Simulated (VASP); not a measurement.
# NiO (Fm-3m) in VASP: notebook

The runs below take NiO through single point, relaxation of cell and atoms, with BLYP+D3(BJ), PBE exchange alone, PBE+D3(BJ).

All numbers are computed with VASP 6.6.1; they aren't measurements. Logs are shortened: lines on timing, memory, paths and dates and some standing lists are left out, and cuts for length are marked.

### Step 1. The cell of the first run

The structure is cubic, space group Fm-3m (No. 225). Conventional cell: a = 4.199 Å, b = 4.199 Å, c = 4.199 Å, α = 90.00°, β = 90.00°, γ = 90.00°. Ni (site symmetry m-3m) has 6 O at 2.10 Å within 2.8 Å. Within 2.8 Å of O (site symmetry m-3m) lie 6 Ni at 2.10 Å.

### Step 2. Single point, BLYP+D3(BJ), collinear spin, ferromagnetic start

INCAR

```
SYSTEM = NiO
PREC = Accurate
ENCUT = 520
EDIFF = 1E-7
ISMEAR = -1
SIGMA = 0.05
LREAL = .False.
LASPH = .True.
NELM = 150
ALGO = Normal
ISIF = 2
LWAVE = .False.
LCHARG = .False.
ISPIN = 2
MAGMOM = 1 0
LORBIT = 11
LMAXMIX = 4
GGA = B5
ALDAX = 1.0
AGGAX = 1.0
AGGAC = 1.0
ALDAC = 0.0
IVDW = 12
VDW_S6 = 1.0
VDW_S8 = 2.6996
VDW_A1 = 0.4298
VDW_A2 = 4.2359
NBANDS = 19
```

KPOINTS

```
regular mesh
0
Gamma
  11 11 11
  0 0 0
```

POSCAR

```
NiO
1.0
    0.0000000000      2.0997159621      2.0997159621
    2.0997159621      0.0000000000      2.0997159621
    2.0997159621      2.0997159621      0.0000000000
Ni O
1 1
Direct
    0.0000000000      0.0000000000      0.0000000000
    0.5000000000      0.5000000000      0.5000000000
```

Potentials or basis: VASP PAW PBE potentials, release 64 (Ni, O).

Run with:

```sh
$ cat potpaw_PBE.64/Ni/POTCAR potpaw_PBE.64/O/POTCAR > POTCAR
$ mpirun -np 1 vasp_std > vasp.out
```

OUTCAR:

```text
SYSTEM = NiO
   PREC = Accurate
   ENCUT = 520
   EDIFF = 1E-7
   ISMEAR = -1
   LREAL = .False.
   LASPH = .True.
   NELM = 150
   ISIF = 2
   ISPIN = 2
   LORBIT = 11
   GGA = B5
   IVDW = 12
 IVDW          = 12

 ion  position               nearest neighbor table
   1  0.000  0.000  0.000-   2 2.10   2 2.10   2 2.10   2 2.10   2 2.10   2 2.10
   2  0.500  0.500  0.500-   1 2.10   1 2.10   1 2.10   1 2.10   1 2.10   1 2.10

  LATTYP: Found a face centered cubic cell.
 ALAT       =     4.1994319242

  Lattice vectors:

 A1 = (   0.0000000000,   2.0997159621,   2.0997159621)
 A2 = (   2.0997159621,   0.0000000000,   2.0997159621)
 A3 = (   2.0997159621,   2.0997159621,   0.0000000000)

Analysis of symmetry for initial positions (statically):
=====================================================================
 Subroutine PRICEL returns:
 Original cell was already a primitive cell.

 Routine SETGRP: Setting up the symmetry group for a
 face centered cubic supercell.

 Subroutine GETGRP returns: Found 48 space group operations
 (whereof 48 operations were pure point group operations)
 out of a pool of 48 trial point group operations.

The static configuration has the point symmetry O_h .

Analysis of symmetry for dynamics (positions and initial velocities):
=====================================================================
 Subroutine PRICEL returns:
 Original cell was already a primitive cell.

 Routine SETGRP: Setting up the symmetry group for a
 face centered cubic supercell.

 Subroutine GETGRP returns: Found 48 space group operations
 (whereof 48 operations were pure point group operations)
 out of a pool of 48 trial point group operations.

The dynamic configuration has the point symmetry O_h .

Analysis of structural, dynamic, and magnetic symmetry:
=====================================================================
 Subroutine PRICEL returns:
 Original cell was already a primitive cell.

 Routine SETGRP: Setting up the symmetry group for a
 face centered cubic supercell.

 Subroutine GETGRP returns: Found 48 space group operations
 (whereof 48 operations were pure point group operations)
 out of a pool of 48 trial point group operations.

The overall configuration has the point symmetry O_h .

 Subroutine INISYM returns: Found 48 space group operations
 (whereof 48 operations are pure point group operations),
 and found     1 'primitive' translations

----------------------------------------------------------------------------------------

                                     Primitive cell

  volume of cell :      18.5145

  direct lattice vectors                    reciprocal lattice vectors
     0.000000000  2.099715962  2.099715962    -0.238127446  0.238127446  0.238127446
     2.099715962  0.000000000  2.099715962     0.238127446 -0.238127446  0.238127446
     2.099715962  2.099715962  0.000000000     0.238127446  0.238127446 -0.238127446

  length of vectors
     2.969446791  2.969446791  2.969446791     0.412448836  0.412448836  0.412448836

  position of ions in fractional coordinates (direct lattice)
     0.000000000  0.000000000  0.000000000
     0.500000000  0.500000000  0.500000000

  ion indices of the primitive-cell ions
   primitive index   ion index
                 1           1
                 2           2

----------------------------------------------------------------------------------------

 KPOINTS: regular mesh

Automatic generation of k-mesh.
 Grid dimensions read from file:
 generate k-points for:   11   11   11

 Generating k-lattice:

  Cartesian coordinates                     Fractional coordinates (reciprocal lattice)
    -0.021647950  0.021647950  0.021647950     0.090909091  0.000000000  0.000000000
     0.021647950 -0.021647950  0.021647950     0.000000000  0.090909091  0.000000000
     0.021647950  0.021647950 -0.021647950     0.000000000  0.000000000  0.090909091

  Length of vectors
     0.037495349  0.037495349  0.037495349

  Shift w.r.t. Gamma in fractional coordinates (k-lattice)
     0.000000000  0.000000000  0.000000000

 Subroutine IBZKPT returns following result:
 ===========================================

 Found     56 irreducible k-points:

 Following reciprocal coordinates:
            Coordinates               Weight
  0.000000  0.000000  0.000000      1.000000
  0.090909  0.000000  0.000000      8.000000
  0.181818  0.000000  0.000000      8.000000
  0.272727  0.000000  0.000000      8.000000
  0.363636  0.000000  0.000000      8.000000
  0.454545  0.000000  0.000000      8.000000
[... 16 lines left out ...]
 -0.272727  0.181818  0.000000     24.000000
 -0.181818  0.181818  0.000000     12.000000
 [... further k-points ...]
   k-points           NKPTS =     56   k-points in BZ     NKDIM =     56   number of bands    NBANDS=     19
   number of dos      NEDOS =    301   number of ions     NIONS =      2
   total plane-waves  NPLWV =  13824
   dimension x,y,z NGX =    24 NGY =   24 NGZ =   24
   dimension x,y,z NGXF=    48 NGYF=   48 NGZF=   48
   ions per type =               1   1
   NGX,Y,Z   is equivalent  to a cutoff of  13.44, 13.44, 13.44 a.u.
   NGXF,Y,Z  is equivalent  to a cutoff of  26.87, 26.87, 26.87 a.u.
 SYSTEM =  NiO
   PREC   = accura    normal or accurate (medium, high low for compatibility)
   ISTART =      0    job   : 0-new  1-cont  2-samecut
   ICHARG =      2    charge: 1-file 2-atom 10-const
   ISPIN  =      2    spin polarized calculation?
   LNONCOLLINEAR =      F non collinear calculations
   LSORBIT =      F    spin-orbit coupling
   LASPH  =      T    aspherical Exc in radial PAW
   ENCUT  =  520.0 eV  38.22 Ry    6.18 a.u.   5.52  5.52  5.52*2*pi/ulx,y,z
   NELM   =    150;   NELMIN=  2; NELMDL= -5     # of ELM steps
   EDIFF  = 0.1E-06   stopping-criterion for ELM
   LREAL  =      F    real-space projection
   EDIFFG = 0.1E-05   stopping-criterion for IOM
   NSW    =      0    number of steps for IOM
   IBRION =     -1    ionic relax: 0-MD 1-quasi-New 2-CG
   NFREE  =      0    steps in history (QN), initial steepest desc. (CG)
   ISIF   =      2    stress and relaxation
   ISYM   =      2    0-nonsym 1-usesym 2-fastsym
   POTIM  = 0.5000    time-step for ionic-motion
   TEBEG  =    0.0;   TEEND  =   0.0 temperature during run
   PSTRESS=    0.0 pullay stress
   NELECT =      16.0000    total number of electrons
   NUPDOWN=      -1.0000    fix difference up-down
   EMIN   =  10.00;   EMAX   =-10.00  energy-range for DOS
   EFERMI =   0.00;   METHOD = LEGACY
   ISMEAR =    -1;   SIGMA  =   0.05  broadening in eV -4-tet -1-fermi 0-gaus
   EFERMI_NEDOS =   21; number of points for ismear=-14 and -15
   IALGO  =     38    algorithm
   IMIX   =      4    mixing-type and parameters
     AMIX     =   0.40;   BMIX     =  1.00
     AMIX_MAG =   1.60;   BMIX_MAG =  1.00
  volume/ion in A,a.u.               =       9.26        62.47
  Fermi-wavevector in a.u.,A,eV,Ry     =   1.559352  2.946749 33.083654  2.431580
  Thomas-Fermi vector in A             =   2.662723
   LORBIT       =     11    0 simple, 1 ext, 2 COOP (PROOUT), +10 PAW based schemes
   GGA     = B5    functional components
   LHFCALC =     F    Hartree Fock is set to
   AEXX    =    0.0000 exact exchange contribution
   IVDW    =    12    specifies the selected vdW correction
   LEPSILON=     F    determine dielectric tensor
   LRPA    =     F    only Hartree local field effects (RPA)
 spin polarized calculation
  energy-cutoff  :      520.00
  volume of cell :       18.51
 maximum number of plane-waves:       531
 NGX is ok and might be reduce to    24
   NGX = 11   NGY = 11   NGZ = 11

 number of electron      16.0000011 magnetization       1.6763350

 Free energy of the ion-electron system (eV)
  ---------------------------------------------------
  ext. energy  EPLUGINS =         0.00000000
  ---------------------------------------------------
  free energy    TOTEN  =       -10.60130134 eV

  energy without entropy =      -10.58939233  energy(sigma->0) =      -10.59534683

 E-fermi :   8.0080     XC(G=0): -12.0032

 val. band max:        7.9990491665   @ k =  -0.4545   0.4545   0.0000
 cond. band min:       8.0144199620   @ k =  -0.1818   0.1818   0.0000
 fundamental gap:      0.0153707956
 Fermi energy:         8.0080421255

 spin component 1

 k-point     1 :       0.0000    0.0000    0.0000
  band No.  band energies     occupation
      1     -12.0946      1.00000
      2       5.0271      1.00000
      3       5.0273      1.00000
      4       5.0656      1.00000
      5       5.0656      1.00000
      6       5.0656      1.00000
[... 11 lines left out ...]
     18      34.0082      0.00000
     19      34.0082      0.00000

 k-point     2 :       0.0909    0.0000    0.0000
  band No.  band energies     occupation
      1     -12.0049      1.00000
      2       4.2399      1.00000
      3       4.2400      1.00000
      4       4.2754      1.00000
      5       5.4064      1.00000
      6       5.4065      1.00000
[... 11 lines left out ...]
     18      35.2628      0.00000
     19      35.2628      0.00000

 k-point     3 :       0.1818    0.0000    0.0000
  band No.  band energies     occupation
      1     -11.7546      1.00000
      2       2.9993      1.00000
      3       3.5109      1.00000
      4       3.5109      1.00000
      5       5.5567      1.00000
      6       5.5568      1.00000
[... 434 lines left out ...]
      1     -11.0122      1.00000
      2       1.0180      1.00000
      3       2.4262      1.00000
      4       2.7909      1.00000
      5       5.7481      1.00000
      6       5.8693      1.00000
[... 11 lines left out ...]
     18      38.8946      0.00000
     19      40.0339      0.00000

 k-point    24 :      -0.1818    0.1818    0.0000
  band No.  band energies     occupation
      1     -11.3093      1.00000
      2       1.5990      1.00000
      3       2.6727      1.00000
      4       3.3295      1.00000
      5       5.5881      1.00000
      6       5.7172      1.00000
[... 11 lines left out ...]
     18      38.9245      0.00000
     19      40.0548      0.00000

 [... further k-points ...]

 spin component 2

 k-point     1 :       0.0000    0.0000    0.0000
  band No.  band energies     occupation
      1     -11.6773      1.00000
      2       5.5474      1.00000
      3       5.5474      1.00000
      4       5.5474      1.00000
      5       6.1508      1.00000
      6       6.1510      1.00000
[... 11 lines left out ...]
     18      34.5592      0.00000
     19      34.5596      0.00000

 k-point     2 :       0.0909    0.0000    0.0000
  band No.  band energies     occupation
      1     -11.5849      1.00000
      2       4.7645      1.00000
      3       5.1580      1.00000
      4       5.1580      1.00000
      5       6.2706      1.00000
      6       6.2708      1.00000
[... 11 lines left out ...]
     18      35.7970      0.00000
     19      35.7973      0.00000

 k-point     3 :       0.1818    0.0000    0.0000
  band No.  band energies     occupation
      1     -11.3265      1.00000
      2       3.4384      1.00000
      3       4.5171      1.00000
      4       4.5171      1.00000
      5       6.4546      1.00000
      6       6.4549      1.00000
[... 434 lines left out ...]
      1     -10.5528      1.00000
      2       1.4824      1.00000
      3       3.3313      1.00000
      4       3.5063      1.00000
      5       6.6645      1.00000
      6       7.0864      1.00000
[... 11 lines left out ...]
     18      39.2709      0.00000
     19      40.5192      0.00000

 k-point    24 :      -0.1818    0.1818    0.0000
  band No.  band energies     occupation
      1     -10.8637      1.00000
      2       2.1235      1.00000
      3       3.7811      1.00000
      4       3.8052      1.00000
      5       6.4895      1.00000
      6       7.0166      1.00000
[... 11 lines left out ...]
     18      39.2839      0.00000
     19      40.2134      0.00000

 [... further k-points ...]

------------------------ aborting loop because EDIFF is reached ----------------------------------------

 Edisp (eV)   -1.12646

 E8    (eV) :    -0.7752

  FORCE on cell =-STRESS in cart. coord.  units (eV):
  Direction    XX          YY          ZZ          XY          YZ          ZX
  --------------------------------------------------------------------------------------
  -------------------------------------------------------------------------------------
  Total       0.16865     0.16865     0.16865     0.00000     0.00000    -0.00000
  in kB      14.59469    14.59469    14.59469     0.00000     0.00000    -0.00000
  external pressure =       14.59 kB  Pullay stress =        0.00 kB

 VOLUME and BASIS-vectors are now :
 -----------------------------------------------------------------------------
  energy-cutoff  :      520.00
  volume of cell :       18.51
      direct lattice vectors                 reciprocal lattice vectors
     0.000000000  2.099715962  2.099715962    -0.238127446  0.238127446  0.238127446
     2.099715962  0.000000000  2.099715962     0.238127446 -0.238127446  0.238127446
     2.099715962  2.099715962  0.000000000     0.238127446  0.238127446 -0.238127446

 POSITION                                       TOTAL-FORCE (eV/Angst)
 -----------------------------------------------------------------------------------
      0.00000      0.00000      0.00000         0.000000     -0.000000      0.000000
      2.09972      2.09972      2.09972        -0.000000      0.000000     -0.000000
 -----------------------------------------------------------------------------------
    total drift:                                0.000000     -0.000000     -0.000000

  FREE ENERGIE OF THE ION-ELECTRON SYSTEM (eV)
  ---------------------------------------------------
  free  energy   TOTEN  =       -11.7277633103 eV

  energy  without entropy=      -11.7158542984  energy(sigma->0) =      -11.72180880

 total charge

# of ion       s       p       d       tot
------------------------------------------
    1        0.324   0.386   8.271   8.981
    2        1.550   3.434   0.000   4.985
--------------------------------------------------
tot          1.875   3.821   8.271  13.966

 magnetization (x)

# of ion       s       p       d       tot
------------------------------------------
    1        0.010   0.013   1.354   1.377
    2        0.027   0.229   0.000   0.257
--------------------------------------------------
tot          0.037   0.242   1.354   1.634
```

It took 98 s on 1 thread of Intel Xeon 8259CL, shared host; peak memory 0.18 GiB.

What came out:

| Property | Result |
| --- | --- |
| Free energy | -11.7278 eV |
| Pressure | 1.5 GPa |
| Net moment | 1.68 μB per cell |
| Site moments | Ni +1.38; O +0.26 μB |
| Valence electrons inside the program's atomic spheres | Ni 8.98; O 4.99 |
| Dispersion energy per atom | -0.563 eV |

Caveat: the PAW data sets were made with another functional, which shifts forces and pressure a little; a cell with one magnetic atom can't hold antiferromagnetic order, which such compounds often take; semilocal functionals often make such compounds metallic where correlation or magnetic order opens a gap, which also shifts bond lengths.

[end of part 1 of 2]
